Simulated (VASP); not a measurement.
# TiB2 (P6/mmm) in VASP: relaxation of cell and atoms with PBE

Aim: the relaxation of cell and atoms of TiB2 with PBE.

Program: VASP 6.6.1. These are calculated values, not measurements. Logs are shortened: lines on timing, memory, paths and dates and some standing lists are left out, and cuts for length are marked.

## (1) The cell of the first run

The structure is hexagonal, space group P6/mmm (No. 191). The conventional cell has a = 3.000 Å, b = 3.000 Å, c = 3.300 Å, α = 90.00°, β = 90.00°, γ = 120.00°. Ti (site symmetry 6/mmm) has 12 B at 2.39 Å and 8 Ti at 3.00 to 3.30 Å within 3.4 Å. B (site symmetry -6m2) has 3 B at 1.73 Å within 2.3 Å.

## (2) Relaxation of cell and atoms, PBE

INCAR reads:

```
SYSTEM = TiB2
PREC = Accurate ; ENCUT = 500
EDIFF = 1E-7 ; ISMEAR = -1
SIGMA = 0.05 ; LREAL = .False.
LASPH = .True. ; NELM = 120
ALGO = Normal ; ISIF = 3
LWAVE = .False. ; LCHARG = .False.
GGA = PE ; IBRION = 2
NSW = 80 ; EDIFFG = -0.03
GGA_COMPAT = .False. ; NELMIN = 4
```

KPOINTS reads:

```
Automatic mesh
0
Gamma
  8 8 6
  0 0 0
```

POSCAR reads:

```
TiB2
1.0
    3.0000000000      0.0000000000      0.0000000000
   -1.5000000000      2.5980762114      0.0000000000
    0.0000000000      0.0000000000      3.3000000000
Ti B
1 2
Direct
    0.0000000000      0.0000000000      0.0000000000
    0.3333333333      0.6666666667      0.5000000000
    0.6666666667      0.3333333333      0.5000000000
```

Potentials or basis: VASP PAW PBE potentials, release 64 (Ti_sv, B).

The run is started by

```
cat potpaw_PBE.64/Ti_sv/POTCAR potpaw_PBE.64/B/POTCAR > POTCAR
mpirun -np 1 vasp_std > vasp.out
```

OUTCAR:

```text
SYSTEM = TiB2
   PREC = Accurate
   ENCUT = 500
   EDIFF = 1E-7
   ISMEAR = -1
   LREAL = .False.
   LASPH = .True.
   NELM = 120
   ISIF = 3
   GGA = PE
   IBRION = 2
   NSW = 80
   EDIFFG = -0.03
   NELMIN = 4

 ion  position               nearest neighbor table
   1  0.000  0.000  0.000-   2 2.39   3 2.39   2 2.39   3 2.39   3 2.39   3 2.39   2 2.39   2 2.39
                             3 2.39   3 2.39   2 2.39   2 2.39
   2  0.333  0.667  0.500-   3 1.73   3 1.73   3 1.73   1 2.39   1 2.39   1 2.39   1 2.39   1 2.39
                             1 2.39
   3  0.667  0.333  0.500-   2 1.73   2 1.73   2 1.73   1 2.39   1 2.39   1 2.39   1 2.39   1 2.39
                             1 2.39

  LATTYP: Found a hexagonal cell.
 ALAT       =     3.0000000000
 C/A-ratio  =     1.1000000000

  Lattice vectors:

 A1 = (   3.0000000000,   0.0000000000,   0.0000000000)
 A2 = (  -1.5000000000,   2.5980762114,   0.0000000000)
 A3 = (   0.0000000000,   0.0000000000,   3.3000000000)

Analysis of symmetry for initial positions (statically):
=====================================================================
 Subroutine PRICEL returns:
 Original cell was already a primitive cell.

 Routine SETGRP: Setting up the symmetry group for a
 hexagonal supercell.

 Subroutine GETGRP returns: Found 24 space group operations
 (whereof 24 operations were pure point group operations)
 out of a pool of 24 trial point group operations.

The static configuration has the point symmetry D_6h.

Analysis of symmetry for dynamics (positions and initial velocities):
=====================================================================
 Subroutine PRICEL returns:
 Original cell was already a primitive cell.

 Routine SETGRP: Setting up the symmetry group for a
 hexagonal supercell.

 Subroutine GETGRP returns: Found 24 space group operations
 (whereof 24 operations were pure point group operations)
 out of a pool of 24 trial point group operations.

The dynamic configuration has the point symmetry D_6h.

 Subroutine INISYM returns: Found 24 space group operations
 (whereof 24 operations are pure point group operations),
 and found     1 'primitive' translations

----------------------------------------------------------------------------------------

                                     Primitive cell

  volume of cell :      25.7210

  direct lattice vectors                    reciprocal lattice vectors
     3.000000000  0.000000000  0.000000000     0.333333333  0.192450090  0.000000000
    -1.500000000  2.598076211  0.000000000     0.000000000  0.384900179  0.000000000
     0.000000000  0.000000000  3.300000000     0.000000000  0.000000000  0.303030303

  length of vectors
     3.000000000  3.000000000  3.300000000     0.384900179  0.384900179  0.303030303

  position of ions in fractional coordinates (direct lattice)
     0.000000000  0.000000000  0.000000000
     0.333333333  0.666666667  0.500000000
     0.666666667  0.333333333  0.500000000

  ion indices of the primitive-cell ions
   primitive index   ion index
                 1           1
                 2           2
                 3           3

----------------------------------------------------------------------------------------

 KPOINTS: Automatic mesh

Automatic generation of k-mesh.
 Grid dimensions read from file:
 generate k-points for:    8    8    6

 Generating k-lattice:

  Cartesian coordinates                     Fractional coordinates (reciprocal lattice)
     0.041666667  0.024056261  0.000000000     0.125000000 -0.000000000  0.000000000
     0.000000000  0.048112522  0.000000000     0.000000000  0.125000000  0.000000000
     0.000000000  0.000000000  0.050505051     0.000000000  0.000000000  0.166666667

  Length of vectors
     0.048112522  0.048112522  0.050505051

  Shift w.r.t. Gamma in fractional coordinates (k-lattice)
     0.000000000  0.000000000  0.000000000

 Subroutine IBZKPT returns following result:
 ===========================================

 Found     40 irreducible k-points:

 Following reciprocal coordinates:
            Coordinates               Weight
  0.000000  0.000000  0.000000      1.000000
  0.125000  0.000000  0.000000      6.000000
  0.250000  0.000000  0.000000      6.000000
  0.375000 -0.000000  0.000000      6.000000
  0.500000  0.000000  0.000000      3.000000
  0.125000  0.125000  0.000000      6.000000
[... 16 lines left out ...]
  0.250000  0.000000  0.333333     12.000000
  0.375000 -0.000000  0.333333     12.000000
 [... further k-points ...]
   k-points           NKPTS =     40   k-points in BZ     NKDIM =     40   number of bands    NBANDS=     13
   number of dos      NEDOS =    301   number of ions     NIONS =      3
   total plane-waves  NPLWV =  13824
   dimension x,y,z NGX =    24 NGY =   24 NGZ =   24
   dimension x,y,z NGXF=    48 NGYF=   48 NGZF=   48
   ions per type =               1   2
   NGX,Y,Z   is equivalent  to a cutoff of  13.30, 13.30, 12.09 a.u.
   NGXF,Y,Z  is equivalent  to a cutoff of  26.60, 26.60, 24.18 a.u.
 SYSTEM =  TiB2
   PREC   = accura    normal or accurate (medium, high low for compatibility)
   ISTART =      0    job   : 0-new  1-cont  2-samecut
   ICHARG =      2    charge: 1-file 2-atom 10-const
   ISPIN  =      1    spin polarized calculation?
   LNONCOLLINEAR =      F non collinear calculations
   LSORBIT =      F    spin-orbit coupling
   LASPH  =      T    aspherical Exc in radial PAW
   ENCUT  =  500.0 eV  36.75 Ry    6.06 a.u.   5.47  5.47  6.02*2*pi/ulx,y,z
   NELM   =    120;   NELMIN=  4; NELMDL= -5     # of ELM steps
   EDIFF  = 0.1E-06   stopping-criterion for ELM
   LREAL  =      F    real-space projection
   EDIFFG = -.3E-01   stopping-criterion for IOM
   NSW    =     80    number of steps for IOM
   IBRION =      2    ionic relax: 0-MD 1-quasi-New 2-CG
   NFREE  =      1    steps in history (QN), initial steepest desc. (CG)
   ISIF   =      3    stress and relaxation
   ISYM   =      2    0-nonsym 1-usesym 2-fastsym
   POTIM  = 0.5000    time-step for ionic-motion
   TEBEG  =    0.0;   TEEND  =   0.0 temperature during run
   PSTRESS=    0.0 pullay stress
   NELECT =      18.0000    total number of electrons
   NUPDOWN=      -1.0000    fix difference up-down
   EMIN   =  10.00;   EMAX   =-10.00  energy-range for DOS
   EFERMI =   0.00;   METHOD = LEGACY
   ISMEAR =    -1;   SIGMA  =   0.05  broadening in eV -4-tet -1-fermi 0-gaus
   EFERMI_NEDOS =   21; number of points for ismear=-14 and -15
   IALGO  =     38    algorithm
   IMIX   =      4    mixing-type and parameters
     AMIX     =   0.40;   BMIX     =  1.00
     AMIX_MAG =   1.60;   BMIX_MAG =  1.00
  volume/ion in A,a.u.               =       8.57        57.86
  Fermi-wavevector in a.u.,A,eV,Ry     =   1.453461  2.746643 28.742962  2.112548
  Thomas-Fermi vector in A             =   2.570725
   LORBIT       =      0    0 simple, 1 ext, 2 COOP (PROOUT), +10 PAW based schemes
   GGA     = PE    functional components
   LHFCALC =     F    Hartree Fock is set to
   AEXX    =    0.0000 exact exchange contribution
   IVDW    =     0    specifies the selected vdW correction
   LEPSILON=     F    determine dielectric tensor
   LRPA    =     F    only Hartree local field effects (RPA)
 conjugate gradient relaxation of ions
 non-spin polarized calculation
  energy-cutoff  :      500.00
  volume of cell :       25.72
 maximum number of plane-waves:       672
 NGX is ok and might be reduce to    24

--------------------------------------- Ionic step        1  -------------------------------------------

 number of electron      18.0000007 magnetization

 Free energy of the ion-electron system (eV)
  ---------------------------------------------------
  ext. energy  EPLUGINS =         0.00000000
  ---------------------------------------------------
  free energy    TOTEN  =       -24.40688333 eV

  energy without entropy =      -24.40508477  energy(sigma->0) =      -24.40598405

------------------------ aborting loop because EDIFF is reached ----------------------------------------

  FORCE on cell =-STRESS in cart. coord.  units (eV):
  Direction    XX          YY          ZZ          XY          YZ          ZX
  --------------------------------------------------------------------------------------
  -------------------------------------------------------------------------------------
  Total        0.9350655      0.9350655     -1.3695384      0.0000000     -0.0000000      0.0000000
  in kB       58.2459208     58.2459208    -85.3095650      0.0000000     -0.0000000      0.0000000
  external PRESSURE =      10.3940922 kB  Pullay stress =       0.0000000 kB
[... 59 lines left out ...]
  energy  without entropy=      -24.4300512767  energy(sigma->0) =      -24.43064080

--------------------------------------- Ionic step        3  -------------------------------------------

 number of electron      18.0000002 magnetization

 E-fermi :   9.9818     XC(G=0): -12.7249

 val. band max:        9.7204349850   @ k =   0.0000   0.0000   0.5000
 cond. band min:      10.0807262688   @ k =   0.0000   0.0000   0.3333
 fundamental gap:      0.3602912838
 Fermi energy:         9.9817704840

 k-point     1 :       0.0000    0.0000    0.0000
  band No.  band energies     occupation
      1     -47.0816      2.00000
      2     -23.4313      2.00000
      3     -23.1223      2.00000
      4     -23.1223      2.00000
      5      -3.5558      2.00000
      6       7.3169      2.00000
      7       7.3169      2.00000
      8       7.5777      2.00000
      9       7.8070      2.00000
     10      11.7613      0.00000
     11      11.7613      0.00000
     12      13.5088      0.00000
     13      13.5088      0.00000
[... 439 lines left out ...]
  energy  without entropy=      -24.4313390407  energy(sigma->0) =      -24.43191802

--------------------------------------- Ionic step        5  -------------------------------------------

 number of electron      18.0000001 magnetization

 Free energy of the ion-electron system (eV)
  ---------------------------------------------------
  ext. energy  EPLUGINS =         0.00000000
  ---------------------------------------------------
  free energy    TOTEN  =       -24.43324869 eV

  energy without entropy =      -24.43205661  energy(sigma->0) =      -24.43265265

 E-fermi :  10.0663     XC(G=0): -12.7643

 val. band max:        9.7915738511   @ k =   0.0000   0.0000   0.5000
 cond. band min:      10.1579645060   @ k =   0.0000   0.0000   0.3333
 fundamental gap:      0.3663906548
 Fermi energy:        10.0663061830

 k-point     1 :       0.0000    0.0000    0.0000
  band No.  band energies     occupation
      1     -46.9696      2.00000
      2     -23.3190      2.00000
      3     -23.0093      2.00000
      4     -23.0093      2.00000
      5      -3.5087      2.00000
      6       7.3710      2.00000
      7       7.3710      2.00000
      8       7.6929      2.00000
      9       7.8835      2.00000
     10      11.8750      0.00000
     11      11.8750      0.00000
     12      13.6513      0.00000
     13      13.6513      0.00000
[... 398 lines left out ...]
  FREE ENERGIE OF THE ION-ELECTRON SYSTEM (eV)
  ---------------------------------------------------
  free  energy   TOTEN  =       -24.4332486899 eV

  energy  without entropy=      -24.4320566050  energy(sigma->0) =      -24.43265265

 reached required accuracy - stopping structural energy minimisation
```

It took 35 s on 1 thread of Intel Xeon 8481C, shared host; peak memory 0.14 GiB.

Results:

```yaml
Free_energy: -24.4332 eV
Relaxed_volume: 8.56 Å³/atom
Relaxed_cell: a = 3.033 Å, b = 3.033 Å, c = 3.223 Å, α = 90.00°, β = 90.00°, γ = 120.00°
Space_group_after_relaxing_to_0.1_Å: P6/mmm (No. 191)
Energy_gained_by_relaxing: 8.8 meV/atom
Ionic_steps: 5
Pressure_after_relaxing: 0.0 GPa
Band_gap_on_the_k_mesh: zero (bands 9 and 10 overlap by 0.37 eV)
```

The path:
```csv
step,energy change (eV),largest force (eV/Å),pressure (GPa),volume (Å³)
1,0.0000,0.0000,1.04,25.72
2,-0.0243,0.0000,-2.37,25.92
3,-0.0250,0.0000,-1.93,25.89
4,-0.0256,0.0000,1.47,25.53
5,-0.0264,0.0000,-0.01,25.68
```

Final structure:
```
CELL_PARAMETERS angstrom
3.03316 0.00000 0.00000
-1.51658 2.62679 0.00000
0.00000 0.00000 3.22335
ATOMIC_POSITIONS crystal
Ti 0.00000 0.00000 0.00000
B 0.33333 0.66667 0.50000
B 0.66667 0.33333 0.50000
```

Levels at points of the mesh, in eV from the Fermi level:
| k point | band 5 | band 6 | band 7 | band 8 | band 9 | band 10 | band 11 | band 12 | band 13 |
| --- | --- | --- | --- | --- | --- | --- | --- | --- | --- |
| (0.00, 0.00, 0.00) | -13.58 | -2.70 | -2.70 | -2.37 | -2.18 | 1.81 | 1.81 | 3.58 | 3.58 |
| (0.50, 0.00, 0.00) | -9.44 | -9.32 | -3.35 | -3.28 | -2.34 | 1.26 | 2.65 | 3.12 | 3.30 |
| (0.00, 0.00, 0.50) | -11.65 | -7.68 | -0.64 | -0.64 | -0.27 | -0.27 | 0.36 | 0.36 | 1.59 |
| (0.50, 0.00, 0.50) | -9.82 | -7.62 | -4.72 | -3.90 | -3.23 | 2.41 | 2.83 | 4.39 | 4.50 |

The gap in the log of VASP goes by the Fermi energy; the results here count the filled bands.